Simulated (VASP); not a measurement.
# NaCl (Pm-3m) in VASP: single point with r2SCAN

Aim: the single point of NaCl with r2SCAN.

All numbers are computed with VASP 6.6.1; they aren't measurements. Logs are shortened: lines on timing, memory, paths and dates and some standing lists are left out, and cuts for length are marked.

## Step 1: The cell of the first run

Symmetry: Pm-3m, No. 221, cubic system. The conventional cell has a = 3.602 Å, b = 3.602 Å, c = 3.602 Å, α = 90.00°, β = 90.00°, γ = 90.00°. Within 4.1 Å of Na (site symmetry m-3m) lie 8 Cl at 3.12 Å and 6 Na at 3.60 Å. Within 4.1 Å of Cl (site symmetry m-3m) lie 8 Na at 3.12 Å and 6 Cl at 3.60 Å.

## Step 2: Single point, r2SCAN (strain +4.1%)

Contents of POSCAR:

```
NaCl
1.0
    3.6020791545      0.0000000000      0.0000000000
    0.0000000000      3.6020791545      0.0000000000
    0.0000000000      0.0000000000      3.6020791545
Na Cl
1 1
Direct
    0.0000000000      0.0000000000      0.0000000000
    0.5000000000      0.5000000000      0.5000000000
```

Contents of INCAR.step1:

```
SYSTEM = NaCl
PREC = Accurate
ENCUT = 1250
ISMEAR = 0
SIGMA = 0.01
LREAL = .FALSE.
LASPH = .TRUE.
NELM = 120
NBANDS = 15
GGA = PE
ALGO = Normal
EDIFF = 1E-5
LWAVE = .TRUE.
LCHARG = .FALSE.
GGA_COMPAT = .FALSE.
```

Contents of INCAR.step2:

```
SYSTEM = NaCl
PREC = Accurate
ENCUT = 1250
EDIFF = 1E-6
ISMEAR = 0
SIGMA = 0.01
LREAL = .FALSE.
LASPH = .TRUE.
NELM = 120
ALGO = Normal
ISIF = 2
LWAVE = .FALSE.
LCHARG = .TRUE.
METAGGA = R2SCAN
LMIXTAU = .TRUE.
LELF = .TRUE.
LVHAR = .TRUE.
NBANDS = 15
ISTART = 1
GGA_COMPAT = .FALSE.
```

Contents of KPOINTS:

```
regular mesh
0
G
  8 8 8
  0 0 0
```

Potentials or basis: VASP PAW PBE potentials, release 64 (Na_sv, Cl).

Launch:

```sh
$ cat potpaw_PBE.64/Na_sv/POTCAR potpaw_PBE.64/Cl/POTCAR > POTCAR
$ cp INCAR.step1 INCAR
$ mpirun -np 1 vasp_std > vasp.out
$ cp INCAR.step2 INCAR
$ mpirun -np 1 vasp_std > vasp.out
```

OUTCAR:

```text
SYSTEM = NaCl
   PREC = Accurate
   ENCUT = 1250
   EDIFF = 1E-6
   ISMEAR = 0
   LREAL = .FALSE.
   LASPH = .TRUE.
   NELM = 120
   ISIF = 2
   METAGGA = R2SCAN
   ISTART = 1

 ion  position               nearest neighbor table
   1  0.000  0.000  0.000-
   2  0.500  0.500  0.500-

  LATTYP: Found a simple cubic cell.
 ALAT       =     3.6020791545

  Lattice vectors:

 A1 = (   3.6020791545,   0.0000000000,   0.0000000000)
 A2 = (   0.0000000000,   3.6020791545,   0.0000000000)
 A3 = (   0.0000000000,   0.0000000000,   3.6020791545)

Analysis of symmetry for initial positions (statically):
=====================================================================
 Subroutine PRICEL returns:
 Original cell was already a primitive cell.

 Routine SETGRP: Setting up the symmetry group for a
 simple cubic supercell.

 Subroutine GETGRP returns: Found 48 space group operations
 (whereof 48 operations were pure point group operations)
 out of a pool of 48 trial point group operations.

The static configuration has the point symmetry O_h .

Analysis of symmetry for dynamics (positions and initial velocities):
=====================================================================
 Subroutine PRICEL returns:
 Original cell was already a primitive cell.

 Routine SETGRP: Setting up the symmetry group for a
 simple cubic supercell.

 Subroutine GETGRP returns: Found 48 space group operations
 (whereof 48 operations were pure point group operations)
 out of a pool of 48 trial point group operations.

The dynamic configuration has the point symmetry O_h .

 Subroutine INISYM returns: Found 48 space group operations
 (whereof 48 operations are pure point group operations),
 and found     1 'primitive' translations

----------------------------------------------------------------------------------------

                                     Primitive cell

  volume of cell :      46.7369

  direct lattice vectors                    reciprocal lattice vectors
     3.602079155  0.000000000  0.000000000     0.277617442  0.000000000  0.000000000
     0.000000000  3.602079155  0.000000000     0.000000000  0.277617442  0.000000000
     0.000000000  0.000000000  3.602079155     0.000000000  0.000000000  0.277617442

  length of vectors
     3.602079155  3.602079155  3.602079155     0.277617442  0.277617442  0.277617442

  position of ions in fractional coordinates (direct lattice)
     0.000000000  0.000000000  0.000000000
     0.500000000  0.500000000  0.500000000

  ion indices of the primitive-cell ions
   primitive index   ion index
                 1           1
                 2           2

----------------------------------------------------------------------------------------

 KPOINTS: regular mesh

Automatic generation of k-mesh.
 Grid dimensions read from file:
 generate k-points for:    8    8    8

 Generating k-lattice:

  Cartesian coordinates                     Fractional coordinates (reciprocal lattice)
     0.034702180  0.000000000  0.000000000     0.125000000  0.000000000  0.000000000
     0.000000000  0.034702180  0.000000000     0.000000000  0.125000000  0.000000000
     0.000000000  0.000000000  0.034702180     0.000000000  0.000000000  0.125000000

  Length of vectors
     0.034702180  0.034702180  0.034702180

  Shift w.r.t. Gamma in fractional coordinates (k-lattice)
     0.000000000  0.000000000  0.000000000

 Subroutine IBZKPT returns following result:
 ===========================================

 Found     35 irreducible k-points:

 Following reciprocal coordinates:
            Coordinates               Weight
  0.000000  0.000000  0.000000      1.000000
  0.125000  0.000000  0.000000      6.000000
  0.250000  0.000000  0.000000      6.000000
  0.375000  0.000000  0.000000      6.000000
  0.500000  0.000000  0.000000      3.000000
  0.125000  0.125000  0.000000     12.000000
[... 16 lines left out ...]
  0.375000  0.375000  0.125000     24.000000
  0.500000  0.375000  0.125000     24.000000
 [... further k-points ...]
   k-points           NKPTS =     35   k-points in BZ     NKDIM =     35   number of bands    NBANDS=     15
   number of dos      NEDOS =    301   number of ions     NIONS =      2
   total plane-waves  NPLWV =  74088
   dimension x,y,z NGX =    42 NGY =   42 NGZ =   42
   dimension x,y,z NGXF=    84 NGYF=   84 NGZF=   84
   ions per type =               1   1
   NGX,Y,Z   is equivalent  to a cutoff of  19.38, 19.38, 19.38 a.u.
   NGXF,Y,Z  is equivalent  to a cutoff of  38.77, 38.77, 38.77 a.u.
 SYSTEM =  NaCl
   PREC   = accura    normal or accurate (medium, high low for compatibility)
   ISTART =      1    job   : 0-new  1-cont  2-samecut
   ICHARG =      0    charge: 1-file 2-atom 10-const
   ISPIN  =      1    spin polarized calculation?
   LNONCOLLINEAR =      F non collinear calculations
   LSORBIT =      F    spin-orbit coupling
   LASPH  =      T    aspherical Exc in radial PAW
   ENCUT  = 1250.0 eV  91.87 Ry    9.59 a.u.  10.38 10.38 10.38*2*pi/ulx,y,z
   NELM   =    120;   NELMIN=  2; NELMDL=  0     # of ELM steps
   EDIFF  = 0.1E-05   stopping-criterion for ELM
   LREAL  =      F    real-space projection
   EDIFFG = 0.1E-04   stopping-criterion for IOM
   NSW    =      0    number of steps for IOM
   IBRION =     -1    ionic relax: 0-MD 1-quasi-New 2-CG
   NFREE  =      0    steps in history (QN), initial steepest desc. (CG)
   ISIF   =      2    stress and relaxation
   ISYM   =      2    0-nonsym 1-usesym 2-fastsym
   POTIM  = 0.5000    time-step for ionic-motion
   TEBEG  =    0.0;   TEEND  =   0.0 temperature during run
   PSTRESS=    0.0 pullay stress
   NELECT =      16.0000    total number of electrons
   NUPDOWN=      -1.0000    fix difference up-down
   EMIN   =  10.00;   EMAX   =-10.00  energy-range for DOS
   EFERMI =   0.00;   METHOD = LEGACY
   ISMEAR =     0;   SIGMA  =   0.01  broadening in eV -4-tet -1-fermi 0-gaus
   EFERMI_NEDOS =   21; number of points for ismear=-14 and -15
   IALGO  =     38    algorithm
   IMIX   =      4    mixing-type and parameters
     AMIX     =   0.40;   BMIX     =  1.00
     AMIX_MAG =   1.60;   BMIX_MAG =  1.00
  volume/ion in A,a.u.               =      23.37       157.70
  Fermi-wavevector in a.u.,A,eV,Ry     =   1.145236  2.164182 17.844925  1.311565
  Thomas-Fermi vector in A             =   2.281925
   LORBIT       =      0    0 simple, 1 ext, 2 COOP (PROOUT), +10 PAW based schemes
   METAGGA = R2SCAN    functional components
   LHFCALC =     F    Hartree Fock is set to
   AEXX    =    0.0000 exact exchange contribution
   IVDW    =     0    specifies the selected vdW correction
   LEPSILON=     F    determine dielectric tensor
   LRPA    =     F    only Hartree local field effects (RPA)
 non-spin polarized calculation
 Gauss-broadening in eV      SIGMA  =   0.01
  energy-cutoff  :     1250.00
  volume of cell :       46.74
 maximum number of plane-waves:      4713
 NGX is ok and might be reduce to    42

 number of electron      15.9999998 magnetization

 Free energy of the ion-electron system (eV)
  ---------------------------------------------------
  ext. energy  EPLUGINS =         0.00000000
  ---------------------------------------------------
  free energy    TOTEN  =       -13.40240084 eV

  energy without entropy =      -13.40240084  energy(sigma->0) =      -13.40240084

 E-fermi :  -0.2223     XC(G=0):  -8.3671

 val. band max:       -0.3006637498   @ k =   0.5000   0.5000   0.0000
 cond. band min:       4.1982667660   @ k =   0.0000   0.0000   0.0000
 fundamental gap:      4.4989305158
 Fermi energy:        -0.2222918249

 k-point     1 :       0.0000    0.0000    0.0000
  band No.  band energies     occupation
      1     -52.8012      2.00000
      2     -23.1999      2.00000
      3     -23.1999      2.00000
      4     -23.1999      2.00000
      5     -13.9874      2.00000
      6      -0.7398      2.00000
      7      -0.7398      2.00000
      8      -0.7398      2.00000
      9       4.1983      0.00000
     10       9.0121      0.00000
     11       9.0121      0.00000
     12      15.7981      0.00000
     13      15.7981      0.00000
     14      15.7981      0.00000
     15      16.1585      0.00000

 k-point     2 :       0.1250    0.0000    0.0000
  band No.  band energies     occupation
      1     -52.8011      2.00000
      2     -23.2039      2.00000
      3     -23.1996      2.00000
      4     -23.1996      2.00000
      5     -13.9474      2.00000
      6      -1.1575      2.00000
      7      -0.7098      2.00000
      8      -0.7098      2.00000
      9       4.6089      0.00000
     10       9.1814      0.00000
     11       9.2777      0.00000
     12      14.5398      0.00000
     13      14.5398      0.00000
     14      15.4062      0.00000
     15      16.2717      0.00000

 k-point     3 :       0.2500    0.0000    0.0000
  band No.  band energies     occupation
      1     -52.8008      2.00000
      2     -23.2134      2.00000
      3     -23.1988      2.00000
      4     -23.1988      2.00000
      5     -13.8480      2.00000
      6      -1.9781      2.00000
      7      -0.6357      2.00000
      8      -0.6357      2.00000
      9       5.4896      0.00000
     10       9.5906      0.00000
     11       9.6773      0.00000
     12      13.2696      0.00000
     13      13.2696      0.00000
     14      15.3195      0.00000
     15      15.8353      0.00000

 k-point     4 :       0.3750    0.0000    0.0000
  band No.  band energies     occupation
      1     -52.8005      2.00000
      2     -23.2229      2.00000
      3     -23.1979      2.00000
      4     -23.1979      2.00000
      5     -13.7442      2.00000
      6      -2.6507      2.00000
      7      -0.5591      2.00000
      8      -0.5591      2.00000
      9       6.4725      0.00000
     10       9.1660      0.00000
     11      10.4297      0.00000
     12      12.4130      0.00000
     13      12.4130      0.00000
     14      14.0484      0.00000
     15      16.7594      0.00000
[... 307 lines left out ...]
 k-point    22 :       0.5000    0.2500    0.1250
  band No.  band energies     occupation
      1     -52.7998      2.00000
      2     -23.2235      2.00000
      3     -23.2091      2.00000
      4     -23.1999      2.00000
      5     -13.5576      2.00000
      6      -2.5665      2.00000
      7      -1.4798      2.00000
      8      -0.7166      2.00000
      9       7.2748      0.00000
     10       8.7353      0.00000
     11       9.8222      0.00000
     12      12.0299      0.00000
     13      13.3952      0.00000
     14      13.3952      0.00000
     15      17.3413      0.00000

 k-point    23 :       0.3750    0.3750    0.1250
  band No.  band energies     occupation
      1     -52.7997      2.00000
      2     -23.2185      2.00000
      3     -23.2178      2.00000
      4     -23.1995      2.00000
      5     -13.5120      2.00000
      6      -2.1925      2.00000
      7      -2.0826      2.00000
      8      -0.6645      2.00000
      9       6.6983      0.00000
     10       9.1552      0.00000
     11      10.1585      0.00000
     12      11.5242      0.00000
     13      13.4823      0.00000
     14      13.7404      0.00000
     15      17.0257      0.00000

 k-point    24 :       0.5000    0.3750    0.1250
  band No.  band energies     occupation
      1     -52.7995      2.00000
      2     -23.2217      2.00000
      3     -23.2174      2.00000
      4     -23.1991      2.00000
      5     -13.4760      2.00000
      6      -2.3617      2.00000
      7      -2.0521      2.00000
      8      -0.6243      2.00000
      9       6.4324      0.00000
     10       9.5508      0.00000
     11       9.9283      0.00000
     12      11.3808      0.00000
     13      13.7234      0.00000
     14      13.7571      0.00000
     15      16.5800      0.00000

 [... further k-points ...]

------------------------ aborting loop because EDIFF is reached ----------------------------------------

  FORCE on cell =-STRESS in cart. coord.  units (eV):
  Direction    XX          YY          ZZ          XY          YZ          ZX
  --------------------------------------------------------------------------------------
  -------------------------------------------------------------------------------------
  Total       -0.7954888     -0.7954888     -0.7954888      0.0000000     -0.0000000      0.0000000
  in kB      -27.2699858    -27.2699858    -27.2699858      0.0000000     -0.0000000      0.0000000
  external PRESSURE =     -27.2699858 kB  Pullay stress =       0.0000000 kB

 VOLUME and BASIS-vectors are now :
 -----------------------------------------------------------------------------
  energy-cutoff  :     1250.00
  volume of cell :       46.74
      direct lattice vectors                 reciprocal lattice vectors
     3.602079155  0.000000000  0.000000000     0.277617442  0.000000000  0.000000000
     0.000000000  3.602079155  0.000000000     0.000000000  0.277617442  0.000000000
     0.000000000  0.000000000  3.602079155     0.000000000  0.000000000  0.277617442

 POSITION                                       TOTAL-FORCE (eV/Angst)
 -----------------------------------------------------------------------------------
      0.00000      0.00000      0.00000         0.000000      0.000000      0.000000
      1.80104      1.80104      1.80104         0.000000      0.000000      0.000000
 -----------------------------------------------------------------------------------
    total drift:                                0.000000     -0.000000     -0.000000

  FREE ENERGIE OF THE ION-ELECTRON SYSTEM (eV)
  ---------------------------------------------------
  free  energy   TOTEN  =       -13.4024008368 eV

  energy  without entropy=      -13.4024008368  energy(sigma->0) =      -13.40240084
```

Wall time 3.2 min (1 thread of AMD EPYC 7R13 (Zen 3), shared host); peak memory 0.29 GiB.

Results:

| Property | Result |
| --- | --- |
| Free energy | -13.4024 eV |
| Pressure | -2.7 GPa |
| Band gap on the k mesh | 4.50 eV (least direct gap 4.94 eV) |

Caveat: the cell differs from its parent crystal (strain +4.1%); the structure was generated, so it needn't be the stable form of NaCl; the PAW data sets were made with another functional, which shifts forces and pressure a little.
